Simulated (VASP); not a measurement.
# Co (P6/mmm) in VASP: a series of runs

Runs on Co. Level: RPBE. Tasks: single point.

All numbers are computed with VASP 6.6.1; they aren't measurements. Logs are shortened: lines on timing, memory, paths and dates and some standing lists are left out, and cuts for length are marked.

### 1 The cell of the first run

Symmetry: P6/mmm, No. 191, hexagonal system. Conventional cell: a = 3.941 Å, b = 3.941 Å, c = 2.417 Å, α = 90.00°, β = 90.00°, γ = 120.00°. Co (site symmetry 6/mmm) has 14 Co at 2.42 to 2.58 Å within 3.2 Å. Co (site symmetry -6m2) has 11 Co at 2.28 to 2.58 Å within 3.0 Å.

### 2 Single point, RPBE

The input, INCAR:

```
PREC     = Accurate       # precision mode
ENCUT    = 520            # plane-wave cutoff, eV
EDIFF    = 1E-7           # SCF threshold, eV
ISMEAR   = -1             # smearing method
SIGMA    = 0.1            # smearing width, eV
LREAL    = F              # projectors in reciprocal space
LASPH    = T              # aspherical terms in the spheres
NELM     = 60             # most SCF steps
ALGO     = Normal         # electronic algorithm
ISIF     = 2              # what is computed and relaxed
LWAVE    = F              # write WAVECAR
LCHARG   = F              # write CHGCAR
GGA      = RP             # functional
NBANDS   = 20             # bands
```

The input, KPOINTS:

```
regular mesh
0
Gamma
  9 9 13
```

The input, POSCAR:

```
Co
1.0
    3.9408576060      0.0000000000      0.0000000000
   -1.9704288030      3.4128827994      0.0000000000
    0.0000000000      0.0000000000      2.4167129758
Co
3
Direct
    0.0000000000      0.0000000000      0.0000000000
    0.3333333333      0.6666666667      0.5000000000
    0.6666666667      0.3333333333      0.5000000000
```

Potentials or basis: VASP PAW PBE potentials, release 64 (Co).

Run with:

```sh
> cat potpaw_PBE.64/Co/POTCAR > POTCAR
> mpirun -np 1 vasp_std > vasp.out
```

OUTCAR:

```text
PREC = Accurate
   ENCUT = 520
   EDIFF = 1E-7
   ISMEAR = -1
   LREAL = F
   LASPH = T
   NELM = 60
   ISIF = 2
   GGA = RP

 ion  position               nearest neighbor table
   1  0.000  0.000  0.000-   2 2.58   3 2.58   2 2.58   3 2.58   2 2.58   2 2.58   3 2.58   3 2.58
                             3 2.58   3 2.58   2 2.58   2 2.58
   2  0.333  0.667  0.500-   3 2.28   3 2.28   3 2.28   1 2.58   1 2.58   1 2.58   1 2.58   1 2.58
                             1 2.58
   3  0.667  0.333  0.500-   2 2.28   2 2.28   2 2.28   1 2.58   1 2.58   1 2.58   1 2.58   1 2.58
                             1 2.58

  LATTYP: Found a hexagonal cell.
 ALAT       =     3.9408576060
 C/A-ratio  =     0.6132454449

  Lattice vectors:

 A1 = (   3.9408576060,   0.0000000000,   0.0000000000)
 A2 = (  -1.9704288030,   3.4128827994,   0.0000000000)
 A3 = (   0.0000000000,   0.0000000000,   2.4167129758)

Analysis of symmetry for initial positions (statically):
=====================================================================
 Subroutine PRICEL returns:
 Original cell was already a primitive cell.

 Routine SETGRP: Setting up the symmetry group for a
 hexagonal supercell.

 Subroutine GETGRP returns: Found 24 space group operations
 (whereof 24 operations were pure point group operations)
 out of a pool of 24 trial point group operations.

The static configuration has the point symmetry D_6h.

Analysis of symmetry for dynamics (positions and initial velocities):
=====================================================================
 Subroutine PRICEL returns:
 Original cell was already a primitive cell.

 Routine SETGRP: Setting up the symmetry group for a
 hexagonal supercell.

 Subroutine GETGRP returns: Found 24 space group operations
 (whereof 24 operations were pure point group operations)
 out of a pool of 24 trial point group operations.

The dynamic configuration has the point symmetry D_6h.

 Subroutine INISYM returns: Found 24 space group operations
 (whereof 24 operations are pure point group operations),
 and found     1 'primitive' translations

----------------------------------------------------------------------------------------

                                     Primitive cell

  volume of cell :      32.5040

  direct lattice vectors                    reciprocal lattice vectors
     3.940857606  0.000000000  0.000000000     0.253751873  0.146503712  0.000000000
    -1.970428803  3.412882799  0.000000000     0.000000000  0.293007425  0.000000000
     0.000000000  0.000000000  2.416712976     0.000000000  0.000000000  0.413785174

  length of vectors
     3.940857606  3.940857606  2.416712976     0.293007425  0.293007425  0.413785174

  position of ions in fractional coordinates (direct lattice)
     0.000000000  0.000000000  0.000000000
     0.333333333  0.666666667  0.500000000
     0.666666667  0.333333333  0.500000000

  ion indices of the primitive-cell ions
   primitive index   ion index
                 1           1
                 2           2
                 3           3

----------------------------------------------------------------------------------------

 KPOINTS: regular mesh

Automatic generation of k-mesh.
 Grid dimensions read from file:
 generate k-points for:    9    9   13

 Generating k-lattice:

  Cartesian coordinates                     Fractional coordinates (reciprocal lattice)
     0.028194653  0.016278190  0.000000000     0.111111111  0.000000000  0.000000000
     0.000000000  0.032556381  0.000000000     0.000000000  0.111111111  0.000000000
     0.000000000  0.000000000  0.031829629     0.000000000  0.000000000  0.076923077

  Length of vectors
     0.032556381  0.032556381  0.031829629

  Shift w.r.t. Gamma in fractional coordinates (k-lattice)
     0.000000000  0.000000000  0.000000000

 Subroutine IBZKPT returns following result:
 ===========================================

 Found     84 irreducible k-points:

 Following reciprocal coordinates:
            Coordinates               Weight
  0.000000  0.000000  0.000000      1.000000
  0.111111  0.000000  0.000000      6.000000
  0.222222  0.000000  0.000000      6.000000
  0.333333  0.000000  0.000000      6.000000
  0.444444  0.000000  0.000000      6.000000
  0.111111  0.111111  0.000000      6.000000
[... 16 lines left out ...]
  0.333333  0.222222  0.076923     24.000000
  0.333333  0.333333  0.076923      4.000000
 [... further k-points ...]
   k-points           NKPTS =     84   k-points in BZ     NKDIM =     84   number of bands    NBANDS=     20
   number of dos      NEDOS =    301   number of ions     NIONS =      3
   total plane-waves  NPLWV =  16200
   dimension x,y,z NGX =    30 NGY =   30 NGZ =   18
   dimension x,y,z NGXF=    60 NGYF=   60 NGZF=   36
   ions per type =               3
   NGX,Y,Z   is equivalent  to a cutoff of  12.66, 12.66, 12.38 a.u.
   NGXF,Y,Z  is equivalent  to a cutoff of  25.31, 25.31, 24.76 a.u.
 SYSTEM =  unknown system
   PREC   = accura    normal or accurate (medium, high low for compatibility)
   ISTART =      0    job   : 0-new  1-cont  2-samecut
   ICHARG =      2    charge: 1-file 2-atom 10-const
   ISPIN  =      1    spin polarized calculation?
   LNONCOLLINEAR =      F non collinear calculations
   LSORBIT =      F    spin-orbit coupling
   LASPH  =      T    aspherical Exc in radial PAW
   ENCUT  =  520.0 eV  38.22 Ry    6.18 a.u.   7.33  7.33  4.49*2*pi/ulx,y,z
   NELM   =     60;   NELMIN=  2; NELMDL= -5     # of ELM steps
   EDIFF  = 0.1E-06   stopping-criterion for ELM
   LREAL  =      F    real-space projection
   EDIFFG = 0.1E-05   stopping-criterion for IOM
   NSW    =      0    number of steps for IOM
   IBRION =     -1    ionic relax: 0-MD 1-quasi-New 2-CG
   NFREE  =      0    steps in history (QN), initial steepest desc. (CG)
   ISIF   =      2    stress and relaxation
   ISYM   =      2    0-nonsym 1-usesym 2-fastsym
   POTIM  = 0.5000    time-step for ionic-motion
   TEBEG  =    0.0;   TEEND  =   0.0 temperature during run
   PSTRESS=    0.0 pullay stress
   NELECT =      27.0000    total number of electrons
   NUPDOWN=      -1.0000    fix difference up-down
   EMIN   =  10.00;   EMAX   =-10.00  energy-range for DOS
   EFERMI =   0.00;   METHOD = LEGACY
   ISMEAR =    -1;   SIGMA  =   0.10  broadening in eV -4-tet -1-fermi 0-gaus
   EFERMI_NEDOS =   21; number of points for ismear=-14 and -15
   IALGO  =     38    algorithm
   IMIX   =      4    mixing-type and parameters
     AMIX     =   0.40;   BMIX     =  1.00
     AMIX_MAG =   1.60;   BMIX_MAG =  1.00
  volume/ion in A,a.u.               =      10.83        73.12
  Fermi-wavevector in a.u.,A,eV,Ry     =   1.538923  2.908144 32.222480  2.368285
  Thomas-Fermi vector in A             =   2.645224
   LORBIT       =      0    0 simple, 1 ext, 2 COOP (PROOUT), +10 PAW based schemes
   GGA     = RP    functional components
   LHFCALC =     F    Hartree Fock is set to
   AEXX    =    0.0000 exact exchange contribution
   IVDW    =     0    specifies the selected vdW correction
   LEPSILON=     F    determine dielectric tensor
   LRPA    =     F    only Hartree local field effects (RPA)
 non-spin polarized calculation
  energy-cutoff  :      520.00
  volume of cell :       32.50
 maximum number of plane-waves:       911
 NGX is ok and might be reduce to    30
   NGX = 15   NGY = 15   NGZ =  9

 number of electron      27.0000013 magnetization

 Free energy of the ion-electron system (eV)
  ---------------------------------------------------
  ext. energy  EPLUGINS =         0.00000000
  ---------------------------------------------------
  free energy    TOTEN  =       -18.51636976 eV

  energy without entropy =      -18.20559900  energy(sigma->0) =      -18.36098438

 E-fermi :  10.3032     XC(G=0): -13.3075

 val. band max:       10.3015066211   @ k =   0.3333   0.0000   0.2308
 cond. band min:      10.3041553385   @ k =   0.1111   0.1111   0.2308
 fundamental gap:      0.0026487173
 Fermi energy:        10.3031605192

 k-point     1 :       0.0000    0.0000    0.0000
  band No.  band energies     occupation
      1       1.5024      2.00000
      2       6.3174      2.00000
      3       7.5340      2.00000
      4       7.5340      2.00000
      5       7.5516      2.00000
      6       7.5516      2.00000
[... 12 lines left out ...]
     19      17.1867      0.00000
     20      17.1867      0.00000

 k-point     2 :       0.1111    0.0000    0.0000
  band No.  band energies     occupation
      1       1.6766      2.00000
      2       6.3302      2.00000
      3       7.1158      2.00000
      4       7.3234      2.00000
      5       7.5505      2.00000
      6       7.9339      2.00000
[... 12 lines left out ...]
     19      18.0097      0.00000
     20      19.0156      0.00000

 k-point     3 :       0.2222    0.0000    0.0000
  band No.  band energies     occupation
      1       2.1874      2.00000
      2       6.2251      2.00000
      3       6.7340      2.00000
      4       7.2179      2.00000
      5       7.2587      2.00000
      6       8.0342      2.00000
[... 12 lines left out ...]
     19      17.9087      0.00000
     20      20.9953      0.00000

 k-point     4 :       0.3333    0.0000    0.0000
  band No.  band energies     occupation
      1       2.9959      2.00000
      2       5.8675      2.00000
      3       6.2243      2.00000
      4       7.1529      2.00000
      5       7.3134      2.00000
      6       7.8960      2.00000
[... 429 lines left out ...]
 k-point    23 :       0.3333    0.2222    0.0769
  band No.  band energies     occupation
      1       4.4719      2.00000
      2       5.3083      2.00000
      3       5.7246      2.00000
      4       7.5191      2.00000
      5       7.6472      2.00000
      6       7.8195      2.00000
[... 12 lines left out ...]
     19      20.3502      0.00000
     20      22.7426      0.00000

 k-point    24 :       0.3333    0.3333    0.0769
  band No.  band energies     occupation
      1       4.9635      2.00000
      2       5.3287      2.00000
      3       5.3287      2.00000
      4       7.6518      2.00000
      5       7.6518      2.00000
      6       7.8492      2.00000
[... 12 lines left out ...]
     19      22.5508      0.00000
     20      22.6842      0.00000

 [... further k-points ...]

------------------------ aborting loop because EDIFF is reached ----------------------------------------

  FORCE on cell =-STRESS in cart. coord.  units (eV):
  Direction    XX          YY          ZZ          XY          YZ          ZX
  --------------------------------------------------------------------------------------
  -------------------------------------------------------------------------------------
  Total       -0.0867859     -0.0867859     -0.1060626      0.0000000      0.0000000     -0.0000000
  in kB       -4.2778196     -4.2778196     -5.2280005      0.0000000      0.0000000     -0.0000000
  external PRESSURE =      -4.5945466 kB  Pullay stress =       0.0000000 kB

 VOLUME and BASIS-vectors are now :
 -----------------------------------------------------------------------------
  energy-cutoff  :      520.00
  volume of cell :       32.50
      direct lattice vectors                 reciprocal lattice vectors
     3.940857606  0.000000000  0.000000000     0.253751873  0.146503712  0.000000000
    -1.970428803  3.412882799  0.000000000     0.000000000  0.293007425  0.000000000
     0.000000000  0.000000000  2.416712976     0.000000000  0.000000000  0.413785174

 POSITION                                       TOTAL-FORCE (eV/Angst)
 -----------------------------------------------------------------------------------
      0.00000      0.00000      0.00000        -0.000000      0.000000      0.000000
     -0.00000      2.27526      1.20836         0.000000      0.000000      0.000000
      1.97043      1.13763      1.20836        -0.000000     -0.000000      0.000000
 -----------------------------------------------------------------------------------
    total drift:                               -0.000000      0.000000      0.000000

  FREE ENERGIE OF THE ION-ELECTRON SYSTEM (eV)
  ---------------------------------------------------
  free  energy   TOTEN  =       -18.5163697594 eV

  energy  without entropy=      -18.2055989965  energy(sigma->0) =      -18.36098438
```

It took 26 s on 1 thread of Intel Xeon 6975P-C (Granite Rapids), shared host; peak memory 0.16 GiB.

Results:

| Quantity | Value |
| --- | --- |
| Free energy | -18.5164 eV |
| Pressure | -0.5 GPa |

Stress tensor (GPa, compression positive):
```
-0.43  0.00  0.00
 0.00 -0.43  0.00
 0.00  0.00 -0.52
```

Levels at points of the mesh, in eV from the Fermi level:
| k point | band 12 | band 13 | band 14 | band 15 | band 16 | band 17 |
| --- | --- | --- | --- | --- | --- | --- |
| (0.00, 0.00, 0.00) | -0.92 | -0.89 | -0.89 | 0.42 | 0.42 | 6.86 |

Caveat: the PAW data sets were made with another functional, which shifts forces and pressure a little; the run has no spin polarisation. Spin polarisation is off, so any magnetic state and its effect on volume and gap are missing.

### 3 Single point, RPBE (volume scaled by 0.88)

Changes to INCAR since step 2:

```diff
@@ -2,3 +2,3 @@
 ENCUT    = 520            # plane-wave cutoff, eV
-EDIFF    = 1E-7           # SCF threshold, eV
+EDIFF    = 1E-6           # SCF threshold, eV
 ISMEAR   = -1             # smearing method
@@ -7,3 +7,3 @@
 LASPH    = T              # aspherical terms in the spheres
-NELM     = 60             # most SCF steps
+NELM     = 80             # most SCF steps
 ALGO     = Normal         # electronic algorithm
```

The input, KPOINTS:

```
Automatic mesh
0
Gamma
  12 12 17
```

The input, POSCAR:

```
Co
1.0
    3.7764606774      0.0000000000      0.0000000000
   -1.8882303387      3.2705108830      0.0000000000
    0.0000000000      0.0000000000      2.3158973082
Co
3
Direct
    0.0000000000      0.0000000000      0.0000000000
    0.3333333333      0.6666666667      0.5000000000
    0.6666666667      0.3333333333      0.5000000000
```

Potentials or basis: VASP PAW PBE potentials, release 64 (Co).

Run with:

```sh
> cat potpaw_PBE.64/Co/POTCAR > POTCAR
> mpirun -np 1 vasp_std > vasp.out
```

Wall time 37 s (1 thread of Intel Xeon 6975P-C (Granite Rapids), shared host); peak memory 0.19 GiB.

Results (log left out):

```
Free energy : -18.1303 eV
Pressure    : 36.7 GPa
```

Stress tensor (GPa, compression positive):
```
37.33  0.00  0.00
 0.00 37.33  0.00
 0.00  0.00 35.31
```

Levels at points of the mesh, in eV from the Fermi level:
| k point | band 10 | band 11 | band 12 | band 13 | band 14 | band 15 | band 16 | band 17 | band 18 | band 19 |
| --- | --- | --- | --- | --- | --- | --- | --- | --- | --- | --- |
| (0.00, 0.00, 0.00) | -1.77 | -1.12 | -1.12 | -1.09 | -1.09 | 0.51 | 0.51 | 7.61 | 7.61 | 7.63 |
| (0.50, 0.00, 0.00) | -0.98 | -0.96 | -0.19 | 0.06 | 0.08 | 0.12 | 0.24 | 0.25 | 0.54 | 8.57 |

Caveat: the PAW data sets were made with another functional, which shifts forces and pressure a little; the run has no spin polarisation.

(Continued in part 2 of 2.)
